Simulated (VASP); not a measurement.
# Mn (P6_3/mmc) in VASP: a series of runs, part 2 of 2

VASP 6.6.1.

**3. Single point, BLYP (volume scaled by 0.88)**

Input file INCAR:

```
SYSTEM = Mn
  PREC = Accurate
  ENCUT = 520
  EDIFF = 1E-7
  ISMEAR = -1
  SIGMA = 0.1
  LREAL = .False.
  LASPH = .True.
  NELM = 100
  ALGO = Normal
  ISIF = 2
  LWAVE = .False.
  LCHARG = .False.
  GGA = B5
  ALDAX = 1.0
  AGGAX = 1.0
  AGGAC = 1.0
  ALDAC = 0.0
  NBANDS = 20
```

Input file KPOINTS:

```
Automatic mesh
0
Gamma
  16 16 9
  0 0 0
```

Input file POSCAR:

```
Mn
1.0
    2.4115562450      0.0000000000      0.0000000000
   -1.2057781225      2.0884689708      0.0000000000
    0.0000000000      0.0000000000      3.8835451761
Mn
2
Direct
    0.3333333333      0.6666666667      0.2500000000
    0.6666666667      0.3333333333      0.7500000000
```

Potentials or basis: VASP PAW PBE potentials, release 64 (Mn_pv).

The run is started by

```sh
cat potpaw_PBE.64/Mn_pv/POTCAR > POTCAR
mpirun -np 1 vasp_std > vasp.out
```

Run time: 62 s. Hardware: 1 thread of AMD EPYC 7R13 (Zen 3), shared host; peak memory 0.13 GiB.

Results (log left out):

```
Free energy            : -15.2825 eV
Pressure               : 42.9 GPa
Band gap on the k mesh : zero (band 13 reaches 13.34 eV, above the bottom of band 14 at 11.09 eV)
```

Stress tensor (GPa, compression positive):
```
42.75  0.00  0.00
 0.00 42.75  0.00
 0.00  0.00 43.10
```

Levels at points of the mesh, in eV from the Fermi level:
| k point | band 9 | band 10 | band 11 | band 12 | band 13 | band 14 | band 15 | band 16 | band 17 | band 18 |
| --- | --- | --- | --- | --- | --- | --- | --- | --- | --- | --- |
| (0.00, 0.00, 0.00) | -1.13 | -1.13 | -1.10 | -0.58 | -0.58 | -0.01 | -0.01 | 1.27 | 1.81 | 1.81 |
| (0.50, 0.00, 0.00) | -4.12 | -1.38 | -1.25 | -1.00 | -0.45 | 2.02 | 2.23 | 2.28 | 4.13 | 6.49 |

Caveat: the PAW data sets were made with another functional, which shifts forces and pressure a little; the run has no spin polarisation. Spin polarisation is off, so any magnetic state and its effect on volume and gap are missing.

**4. Single point, BLYP (volume scaled by 0.92)**

Input file INCAR:

```
SYSTEM = Mn
PREC     = Accurate       ! precision mode
ENCUT    = 520            ! plane-wave cutoff, eV
EDIFF    = 1E-7           ! SCF threshold, eV
ISMEAR   = -1             ! smearing method
SIGMA    = 0.1            ! smearing width, eV
LREAL    = .False.        ! projectors in reciprocal space
LASPH    = .True.         ! aspherical terms in the spheres
NELM     = 60             ! most SCF steps
ALGO     = Normal         ! electronic algorithm
ISIF     = 2              ! what is computed and relaxed
LWAVE    = .False.        ! write WAVECAR
LCHARG   = .False.        ! write CHGCAR
GGA      = B5             ! functional
ALDAX    = 1.0          
AGGAX    = 1.0          
AGGAC    = 1.0          
ALDAC    = 0.0          
NBANDS   = 20             ! bands
```

KPOINTS is that of step 3.

Input file POSCAR:

```
Mn
1.0
    2.4475549291      0.0000000000      0.0000000000
   -1.2237774645      2.1196447457      0.0000000000
    0.0000000000      0.0000000000      3.9415170837
Mn
2
Direct
    0.3333333333      0.6666666667      0.2500000000
    0.6666666667      0.3333333333      0.7500000000
```

Potentials or basis: VASP PAW PBE potentials, release 64 (Mn_pv).

The run is started by

```sh
cat potpaw_PBE.64/Mn_pv/POTCAR > POTCAR
mpirun -np 1 vasp_std > vasp.out
```

OUTCAR:

```text
SYSTEM = Mn
   PREC = Accurate
   ENCUT = 520
   EDIFF = 1E-7
   ISMEAR = -1
   LREAL = .False.
   LASPH = .True.
   NELM = 60
   ISIF = 2
   GGA = B5

 ion  position               nearest neighbor table
   1  0.333  0.667  0.250-   2 2.43   2 2.43   2 2.43   2 2.43   2 2.43   2 2.43
   2  0.667  0.333  0.750-   1 2.43   1 2.43   1 2.43   1 2.43   1 2.43   1 2.43

  LATTYP: Found a hexagonal cell.
 ALAT       =     2.4475549291
 C/A-ratio  =     1.6103896329

  Lattice vectors:
[... 189 lines left out ...]
      1     -36.6238      2.00000
      2     -35.8436      2.00000
      3     -35.8436      2.00000
      4     -35.7171      2.00000
      5     -35.7171      2.00000
      6     -35.6920      2.00000
[... 541 lines left out ...]
     19      22.0064      0.00000
     20      24.0134      0.00000

 [... further k-points ...]
[... 5 lines left out ...]
  --------------------------------------------------------------------------------------
  -------------------------------------------------------------------------------------
  Total        3.2231188      3.2231188      3.2509284      0.0000000      0.0000000      0.0000000
  in kB      252.5387095    252.5387095    254.7176541      0.0000000      0.0000000      0.0000000
  external PRESSURE =     253.2650244 kB  Pullay stress =       0.0000000 kB

 VOLUME and BASIS-vectors are now :
 -----------------------------------------------------------------------------
  energy-cutoff  :      520.00
  volume of cell :       20.45
      direct lattice vectors                 reciprocal lattice vectors
     2.447554929  0.000000000  0.000000000     0.408571014  0.235888585  0.000000000
    -1.223777464  2.119644746  0.000000000     0.000000000  0.471777170  0.000000000
     0.000000000  0.000000000  3.941517084     0.000000000  0.000000000  0.253709417

 POSITION                                       TOTAL-FORCE (eV/Angst)
 -----------------------------------------------------------------------------------
     -0.00000      1.41310      0.98538        -0.000000     -0.000000      0.000000
      1.22378      0.70655      2.95614         0.000000      0.000000      0.000000
 -----------------------------------------------------------------------------------
    total drift:                               -0.000000      0.000000     -0.000000

  FREE ENERGIE OF THE ION-ELECTRON SYSTEM (eV)
  ---------------------------------------------------
  free  energy   TOTEN  =       -15.4703946679 eV

  energy  without entropy=      -15.3807083394  energy(sigma->0) =      -15.42555150
```

Wall time 62 s (1 thread of AMD EPYC 7R13 (Zen 3), shared host); peak memory 0.13 GiB.

Results:

| Item | Value |
| --- | --- |
| Free energy | -15.4704 eV |
| Pressure | 25.3 GPa |
| Band gap on the k mesh | zero (band 13 reaches 12.61 eV, above the bottom of band 14 at 10.50 eV) |

Stress tensor (GPa, compression positive):
```
25.25  0.00  0.00
 0.00 25.25  0.00
 0.00  0.00 25.47
```

Caveat: the PAW data sets were made with another functional, which shifts forces and pressure a little; the run has no spin polarisation. Spin polarisation is off, so any magnetic state and its effect on volume and gap are missing.

**5. Single point, BLYP (volume scaled by 0.96)**

Input file INCAR:

```
SYSTEM = Mn
PREC = Accurate
ENCUT = 520
EDIFF = 1E-7
ISMEAR = -1
SIGMA = 0.1
LREAL = .False.
LASPH = .True.
NELM = 60
ALGO = Normal
ISIF = 2
LWAVE = .False.
LCHARG = .False.
GGA = B5
ALDAX = 1.0
AGGAX = 1.0
AGGAC = 1.0
ALDAC = 0.0
NBANDS = 20
```

Input file KPOINTS:

```
regular mesh
0
Gamma
  16 16 9
  0 0 0
```

Input file POSCAR:

```
Mn
1.0
    2.4825247241      0.0000000000      0.0000000000
   -1.2412623620      2.1499294766      0.0000000000
    0.0000000000      0.0000000000      3.9978320791
Mn
2
Direct
    0.3333333333      0.6666666667      0.2500000000
    0.6666666667      0.3333333333      0.7500000000
```

Potentials or basis: VASP PAW PBE potentials, release 64 (Mn_pv).

The run is started by

```sh
cat potpaw_PBE.64/Mn_pv/POTCAR > POTCAR
mpirun -np 1 vasp_std > vasp.out
```

OUTCAR:

```text
SYSTEM = Mn
   PREC = Accurate
   ENCUT = 520
   EDIFF = 1E-7
   ISMEAR = -1
   LREAL = .False.
   LASPH = .True.
   NELM = 60
   ISIF = 2
   GGA = B5

 ion  position               nearest neighbor table
   1  0.333  0.667  0.250-   2 2.46   2 2.46   2 2.46   2 2.46   2 2.46   2 2.46
   2  0.667  0.333  0.750-   1 2.46   1 2.46   1 2.46   1 2.46   1 2.46   1 2.46

  LATTYP: Found a hexagonal cell.
 ALAT       =     2.4825247241
 C/A-ratio  =     1.6103896329

  Lattice vectors:
[... 189 lines left out ...]
      1     -37.1617      2.00000
      2     -36.4841      2.00000
      3     -36.4841      2.00000
      4     -36.3727      2.00000
      5     -36.3727      2.00000
      6     -36.3492      2.00000
[... 541 lines left out ...]
     19      20.9633      0.00000
     20      22.9080      0.00000

 [... further k-points ...]
[... 5 lines left out ...]
  --------------------------------------------------------------------------------------
  -------------------------------------------------------------------------------------
  Total        1.5015909      1.5015909      1.5104639      0.0000000      0.0000000      0.0000000
  in kB      112.7508635    112.7508635    113.4171137      0.0000000      0.0000000      0.0000000
  external PRESSURE =     112.9729469 kB  Pullay stress =       0.0000000 kB

 VOLUME and BASIS-vectors are now :
 -----------------------------------------------------------------------------
  energy-cutoff  :      520.00
  volume of cell :       21.34
      direct lattice vectors                 reciprocal lattice vectors
     2.482524724  0.000000000  0.000000000     0.402815726  0.232565768  0.000000000
    -1.241262362  2.149929477  0.000000000     0.000000000  0.465131536  0.000000000
     0.000000000  0.000000000  3.997832079     0.000000000  0.000000000  0.250135569

 POSITION                                       TOTAL-FORCE (eV/Angst)
 -----------------------------------------------------------------------------------
     -0.00000      1.43329      0.99946        -0.000000      0.000000      0.000000
      1.24126      0.71664      2.99837         0.000000     -0.000000      0.000000
 -----------------------------------------------------------------------------------
    total drift:                               -0.000000      0.000000     -0.000000

  FREE ENERGIE OF THE ION-ELECTRON SYSTEM (eV)
  ---------------------------------------------------
  free  energy   TOTEN  =       -15.5710230901 eV

  energy  without entropy=      -15.4759733506  energy(sigma->0) =      -15.52349822
```

stdout:

```text
POSCAR found type information on POSCAR Mn
 POSCAR found :  1 types and       2 ions
 scaLAPACK will be used
 -----------------------------------------------------------------------------
|                                                                             |
|                                                                             |
|     You enforced a specific xc type in the INCAR file but a different       |
|     I HOPE YOU KNOW WHAT YOU ARE DOING!                                     |
|                                                                             |
 -----------------------------------------------------------------------------

 LDA part: xc-table for (Slater(with rela. corr.)+VWN5), standard interpolation
 POSCAR, INCAR and KPOINTS ok, starting setup
 FFT: planning ... GRIDC
 FFT: planning ... GRID_SOFT
 FFT: planning ... GRID
 WAVECAR not read
 entering main loop
```

Run time: 62 s. Hardware: 1 thread of AMD EPYC 7R13 (Zen 3), shared host; peak memory 0.13 GiB.

What came out:

```
Free energy            : -15.5710 eV
Pressure               : 11.3 GPa
Band gap on the k mesh : zero (band 13 reaches 11.93 eV, above the bottom of band 14 at 9.94 eV)
```

Levels at points of the mesh, in eV from the Fermi level:
| k point | band 9 | band 10 | band 11 | band 12 | band 13 | band 14 | band 15 | band 16 | band 17 | band 18 |
| --- | --- | --- | --- | --- | --- | --- | --- | --- | --- | --- |
| (0.00, 0.00, 0.00) | -0.98 | -0.98 | -0.97 | -0.51 | -0.51 | 0.00 | 0.00 | 1.09 | 1.60 | 1.60 |
| (0.50, 0.00, 0.00) | -3.65 | -1.21 | -1.21 | -0.90 | -0.41 | 1.78 | 1.97 | 2.01 | 3.68 | 5.82 |

Caveat: the PAW data sets were made with another functional, which shifts forces and pressure a little; the run has no spin polarisation. Spin polarisation is off, so any magnetic state and its effect on volume and gap are missing.

**6. The runs side by side**

| task | spin | cell | k mesh | cutoff (eV) | smearing | gap on the mesh (eV) | pressure (GPa) |
| --- | --- | --- | --- | --- | --- | --- | --- |
| relaxation of cell and atoms | collinear, antiferromagnetic start | relaxed from a = 2.552, b = 2.552, c = 4.167 Å, angles 90.0, 90.0, 120.0°, 2 atoms | 14 × 14 × 8 | 600 | fermi-dirac 0.05 eV | none | 0.0 |
| single point | off | a = 2.412, b = 2.412, c = 3.884 Å, angles 90.0, 90.0, 120.0°, 2 atoms | 16 × 16 × 9 | 520 | fermi-dirac 0.1 eV | none | 42.9 |
| single point | off | a = 2.448, b = 2.448, c = 3.942 Å, angles 90.0, 90.0, 120.0°, 2 atoms | 16 × 16 × 9 | 520 | fermi-dirac 0.1 eV | none | 25.3 |
| single point | off | a = 2.483, b = 2.483, c = 3.998 Å, angles 90.0, 90.0, 120.0°, 2 atoms | 16 × 16 × 9 | 520 | fermi-dirac 0.1 eV | none | 11.3 |

Alike in all rows: level BLYP; potentials or basis VASP PAW PBE potentials, release 64 (Mn_pv).

Caveats: the PAW data sets were made with another functional, which shifts forces and pressure a little.

Absolute energies hang on the potentials; compare differences alone.
